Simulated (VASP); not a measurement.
# As in VASP: single point with PBE+D4

Aim: the single point of As with PBE+D4.

Program: VASP 6.6.1. These are calculated values, not measurements. Logs are shortened: lines on timing, memory, paths and dates and some standing lists are left out, and cuts for length are marked.

## (1) The cell of the first run

The cell holds a sheet with vacuum, 2 atoms: a = 3.600 Å, b = 3.600 Å, c = 15.400 Å, α = 90.00°, β = 90.00°, γ = 120.00°.

## (2) Single point, PBE+D4

The input, INCAR:

```
SYSTEM = As
ALGO = Normal
DIPOL = 0.5 0.5 0.500
EDIFF = 1E-6
ENCUT = 400
GGA = PE
GGA_COMPAT = .FALSE.
IDIPOL = 3
ISIF = 2
ISMEAR = 0
IVDW = 13
LASPH = .TRUE.
LCHARG = .FALSE.
LDIPOL = .TRUE.
LREAL = .FALSE.
LWAVE = .FALSE.
NBANDS = 12
NELM = 120
NELMDL = -8
PREC = Accurate
SIGMA = 0.03
```

The input, KPOINTS:

```
k-points
0
G
  12 12 1
  0 0 0
```

The input, POSCAR:

```
As
1.0
    3.6000000000      0.0000000000      0.0000000000
   -1.8000000000      3.1176914536      0.0000000000
    0.0000000000      0.0000000000     15.4000000000
As
2
Direct
    0.3333330000      0.6666670000      0.4545454545
    0.6666670000      0.3333330000      0.5454545455
```

Potentials or basis: VASP PAW PBE potentials, release 64 (As).

Command:

```console
$ cat potpaw_PBE.64/As/POTCAR > POTCAR
$ mpirun -np 1 vasp_std > vasp.out
```

OUTCAR:

```text
SYSTEM = As
   EDIFF = 1E-6
   ENCUT = 400
   GGA = PE
   ISIF = 2
   ISMEAR = 0
   IVDW = 13
   LASPH = .TRUE.
   LREAL = .FALSE.
   NELM = 120
   NELMDL = -8
   PREC = Accurate

 ion  position               nearest neighbor table
   1  0.333  0.667  0.455-   2 2.51   2 2.51   2 2.51
   2  0.667  0.333  0.545-   1 2.51   1 2.51   1 2.51

  LATTYP: Found a hexagonal cell.
 ALAT       =     3.6000000000
 C/A-ratio  =     4.2777777778

  Lattice vectors:

 A1 = (   3.6000000000,   0.0000000000,   0.0000000000)
 A2 = (  -1.8000000000,   3.1176914536,   0.0000000000)
 A3 = (   0.0000000000,   0.0000000000,  15.4000000000)

Analysis of symmetry for initial positions (statically):
=====================================================================
 Subroutine PRICEL returns:
 Original cell was already a primitive cell.

 Routine SETGRP: Setting up the symmetry group for a
 hexagonal supercell.

 Subroutine GETGRP returns: Found 12 space group operations
 (whereof 12 operations were pure point group operations)
 out of a pool of 24 trial point group operations.

The static configuration has the point symmetry D_3d.

Analysis of symmetry for dynamics (positions and initial velocities):
=====================================================================
 Subroutine PRICEL returns:
 Original cell was already a primitive cell.

 Routine SETGRP: Setting up the symmetry group for a
 hexagonal supercell.

 Subroutine GETGRP returns: Found 12 space group operations
 (whereof 12 operations were pure point group operations)
 out of a pool of 24 trial point group operations.

The dynamic configuration has the point symmetry D_3d.

 Subroutine INISYM returns: Found 12 space group operations
 (whereof 12 operations are pure point group operations),
 and found     1 'primitive' translations

----------------------------------------------------------------------------------------

                                     Primitive cell

  volume of cell :     172.8448

  direct lattice vectors                    reciprocal lattice vectors
     3.600000000  0.000000000  0.000000000     0.277777778  0.160375075  0.000000000
    -1.800000000  3.117691454  0.000000000     0.000000000  0.320750150  0.000000000
     0.000000000  0.000000000 15.400000000     0.000000000  0.000000000  0.064935065

  length of vectors
     3.600000000  3.600000000 15.400000000     0.320750150  0.320750150  0.064935065

  position of ions in fractional coordinates (direct lattice)
     0.333333000  0.666667000  0.454545454
     0.666667000  0.333333000  0.545454546

  ion indices of the primitive-cell ions
   primitive index   ion index
                 1           1
                 2           2

----------------------------------------------------------------------------------------

 KPOINTS: k-points

Automatic generation of k-mesh.
 Grid dimensions read from file:
 generate k-points for:   12   12    1

 Generating k-lattice:

  Cartesian coordinates                     Fractional coordinates (reciprocal lattice)
     0.023148148  0.013364590  0.000000000     0.083333333  0.000000000  0.000000000
     0.000000000  0.026729179  0.000000000     0.000000000  0.083333333  0.000000000
     0.000000000  0.000000000  0.064935065     0.000000000  0.000000000  1.000000000

  Length of vectors
     0.026729179  0.026729179  0.064935065

  Shift w.r.t. Gamma in fractional coordinates (k-lattice)
     0.000000000  0.000000000  0.000000000

 Subroutine IBZKPT returns following result:
 ===========================================

 Found     19 irreducible k-points:

 Following reciprocal coordinates:
            Coordinates               Weight
  0.000000  0.000000  0.000000      1.000000
  0.083333  0.000000  0.000000      6.000000
  0.166667  0.000000  0.000000      6.000000
  0.250000  0.000000  0.000000      6.000000
  0.333333  0.000000  0.000000      6.000000
  0.416667  0.000000  0.000000      6.000000
[... 11 lines left out ...]
  0.333333  0.250000  0.000000     12.000000
  0.333333  0.333333  0.000000      2.000000
   k-points           NKPTS =     19   k-points in BZ     NKDIM =     19   number of bands    NBANDS=     12
   number of dos      NEDOS =    301   number of ions     NIONS =      2
   total plane-waves  NPLWV =  57600
   dimension x,y,z NGX =    24 NGY =   24 NGZ =  100
   dimension x,y,z NGXF=    48 NGYF=   48 NGZF=  200
   ions per type =               2
   NGX,Y,Z   is equivalent  to a cutoff of  11.08, 11.08, 10.80 a.u.
   NGXF,Y,Z  is equivalent  to a cutoff of  22.17, 22.17, 21.59 a.u.
 SYSTEM =  As
   PREC   = accura    normal or accurate (medium, high low for compatibility)
   ISTART =      0    job   : 0-new  1-cont  2-samecut
   ICHARG =      2    charge: 1-file 2-atom 10-const
   ISPIN  =      1    spin polarized calculation?
   LNONCOLLINEAR =      F non collinear calculations
   LSORBIT =      F    spin-orbit coupling
   LASPH  =      T    aspherical Exc in radial PAW
   ENCUT  =  400.0 eV  29.40 Ry    5.42 a.u.   5.87  5.87 25.11*2*pi/ulx,y,z
   NELM   =    120;   NELMIN=  2; NELMDL= -8     # of ELM steps
   EDIFF  = 0.1E-05   stopping-criterion for ELM
   LREAL  =      F    real-space projection
   EDIFFG = 0.1E-04   stopping-criterion for IOM
   NSW    =      0    number of steps for IOM
   IBRION =     -1    ionic relax: 0-MD 1-quasi-New 2-CG
   NFREE  =      0    steps in history (QN), initial steepest desc. (CG)
   ISIF   =      2    stress and relaxation
   ISYM   =      2    0-nonsym 1-usesym 2-fastsym
   POTIM  = 0.5000    time-step for ionic-motion
   TEBEG  =    0.0;   TEEND  =   0.0 temperature during run
   PSTRESS=    0.0 pullay stress
   NELECT =      10.0000    total number of electrons
   NUPDOWN=      -1.0000    fix difference up-down
   EMIN   =  10.00;   EMAX   =-10.00  energy-range for DOS
   EFERMI =   0.00;   METHOD = LEGACY
   ISMEAR =     0;   SIGMA  =   0.03  broadening in eV -4-tet -1-fermi 0-gaus
   EFERMI_NEDOS =   21; number of points for ismear=-14 and -15
   IALGO  =     38    algorithm
   IMIX   =      4    mixing-type and parameters
     AMIX     =   0.40;   BMIX     =  1.00
     AMIX_MAG =   1.60;   BMIX_MAG =  1.00
  volume/ion in A,a.u.               =      86.42       583.21
  Fermi-wavevector in a.u.,A,eV,Ry     =   0.633173  1.196524  5.454693  0.400909
  Thomas-Fermi vector in A             =   1.696740
   LORBIT       =      0    0 simple, 1 ext, 2 COOP (PROOUT), +10 PAW based schemes
   GGA     = PE    functional components
   LHFCALC =     F    Hartree Fock is set to
   AEXX    =    0.0000 exact exchange contribution
   IVDW    =    13    specifies the selected vdW correction
   LEPSILON=     F    determine dielectric tensor
   LRPA    =     F    only Hartree local field effects (RPA)
 non-spin polarized calculation
 Gauss-broadening in eV      SIGMA  =   0.03
  energy-cutoff  :      400.00
  volume of cell :      172.84
 maximum number of plane-waves:      3166
 NGX is ok and might be reduce to    24

 number of electron      10.0000000 magnetization

 number of electron       9.9999998 magnetization

 dipolmoment           0.000000      0.000000     -0.000000 electrons x Angstroem

 Free energy of the ion-electron system (eV)
  ---------------------------------------------------
  ext. energy  EPLUGINS =         0.00000000
  ---------------------------------------------------
  free energy    TOTEN  =        -9.33302820 eV

  energy without entropy =       -9.33302820  energy(sigma->0) =       -9.33302820

 E-fermi :  -2.7394     XC(G=0):  -3.3832

 val. band max:       -2.8864701309   @ k =   0.0000   0.0000   0.0000
 cond. band min:      -1.2955349334   @ k =   0.3333   0.0000   0.0000
 fundamental gap:      1.5909351975
 Fermi energy:        -2.7393586574

 k-point     1 :       0.0000    0.0000    0.0000
  band No.  band energies     occupation
      1     -16.3858      2.00000
      2     -10.0962      2.00000
      3      -3.4812      2.00000
      4      -2.8865      2.00000
      5      -2.8865      2.00000
      6      -0.9368      0.00000
      7       0.6006      0.00000
      8       0.6006      0.00000
      9       2.0218      0.00000
     10       2.0814      0.00000
     11       3.6074      0.00000
     12       4.6087      0.00000

 k-point     2 :       0.0833    0.0000    0.0000
  band No.  band energies     occupation
      1     -16.2934      2.00000
      2     -10.0828      2.00000
      3      -3.7813      2.00000
      4      -3.4359      2.00000
      5      -3.0936      2.00000
      6      -0.3191      0.00000
      7       0.4898      0.00000
      8       0.8102      0.00000
      9       2.1547      0.00000
     10       2.1957      0.00000
     11       3.7049      0.00000
     12       4.7186      0.00000

 k-point     3 :       0.1667    0.0000    0.0000
  band No.  band energies     occupation
      1     -16.0190      2.00000
      2     -10.0897      2.00000
      3      -5.1042      2.00000
      4      -3.5526      2.00000
      5      -3.3381      2.00000
      6      -0.6444      0.00000
      7       1.1751      0.00000
      8       1.2209      0.00000
      9       2.4416      0.00000
     10       2.5836      0.00000
     11       3.9391      0.00000
     12       4.9735      0.00000
[... 211 lines left out ...]
 k-point    18 :       0.3333    0.2500    0.0000
  band No.  band energies     occupation
      1     -13.4642      2.00000
      2     -12.2440      2.00000
      3      -7.0342      2.00000
      4      -5.3682      2.00000
      5      -4.4624      2.00000
      6      -0.6763      0.00000
      7       1.1671      0.00000
      8       1.7500      0.00000
      9       4.8390      0.00000
     10       5.4318      0.00000
     11       5.6866      0.00000
     12       6.1188      0.00000

 k-point    19 :       0.3333    0.3333    0.0000
  band No.  band energies     occupation
      1     -12.8382      2.00000
      2     -12.8382      2.00000
      3      -7.2641      2.00000
      4      -4.8970      2.00000
      5      -4.8970      2.00000
      6      -0.9211      0.00000
      7       1.6434      0.00000
      8       1.6434      0.00000
      9       5.1642      0.00000
     10       6.0181      0.00000
     11       6.0181      0.00000
     12       6.8043      0.00000

------------------------ aborting loop because EDIFF is reached ----------------------------------------

 vacuum level on the upper side and lower side of the slab       (xc-potential included)        -0.116        -0.116

  DFT-D4 for vdW energy calculation

  Edisp (eV):   -0.48625

  FORCE on cell =-STRESS in cart. coord.  units (eV):
  Direction    XX          YY          ZZ          XY          YZ          ZX
  --------------------------------------------------------------------------------------
  -------------------------------------------------------------------------------------
  Total      -0.41692    -0.41692    -0.08014     0.00000    -0.00000     0.00000
  in kB      -3.86467    -3.86467    -0.74289     0.00000    -0.00000     0.00000
  external pressure =       -2.82 kB  Pullay stress =        0.00 kB

 VOLUME and BASIS-vectors are now :
 -----------------------------------------------------------------------------
  energy-cutoff  :      400.00
  volume of cell :      172.84
      direct lattice vectors                 reciprocal lattice vectors
     3.600000000  0.000000000  0.000000000     0.277777778  0.160375075  0.000000000
    -1.800000000  3.117691454  0.000000000     0.000000000  0.320750150  0.000000000
     0.000000000  0.000000000 15.400000000     0.000000000  0.000000000  0.064935065

 POSITION                                       TOTAL-FORCE (eV/Angst)
 -----------------------------------------------------------------------------------
     -0.00000      2.07846      7.00000        -0.000000      0.000000      0.056545
      1.80000      1.03923      8.40000         0.000000     -0.000000     -0.056545
 -----------------------------------------------------------------------------------
    total drift:                               -0.000000      0.000000      0.000000

  FREE ENERGIE OF THE ION-ELECTRON SYSTEM (eV)
  ---------------------------------------------------
  free  energy   TOTEN  =        -9.8192802254 eV

  energy  without entropy=       -9.8192802254  energy(sigma->0) =       -9.81928023

 vacuum level on the upper side and lower side of the slab         2.336         2.336
```

Run time: 24 s. Hardware: 1 thread of Intel Xeon 8481C, shared host; peak memory 0.23 GiB.

Results:

```
Free energy                : -9.8193 eV
Largest force              : 0.057 eV/Å
Band gap on the k mesh     : 1.59 eV (least direct gap 1.95 eV)
Dispersion energy per atom : -0.243 eV
```

Forces in eV/Å, atoms in the order of the input:
```
As   0.000  0.000  0.057
As   0.000  0.000 -0.057
```

Levels at points of the mesh, in eV from the valence-band top:
| k point | band 2 | band 3 | band 4 | band 5 | band 6 | band 7 | band 8 | band 9 |
| --- | --- | --- | --- | --- | --- | --- | --- | --- |
| (0.00, 0.00, 0.00) | -7.21 | -0.59 | 0.00 | 0.00 | 1.95 | 3.49 | 3.49 | 4.91 |
| (0.50, 0.00, 0.00) | -9.13 | -3.43 | -1.88 | -1.60 | 1.96 | 3.10 | 4.49 | 6.24 |
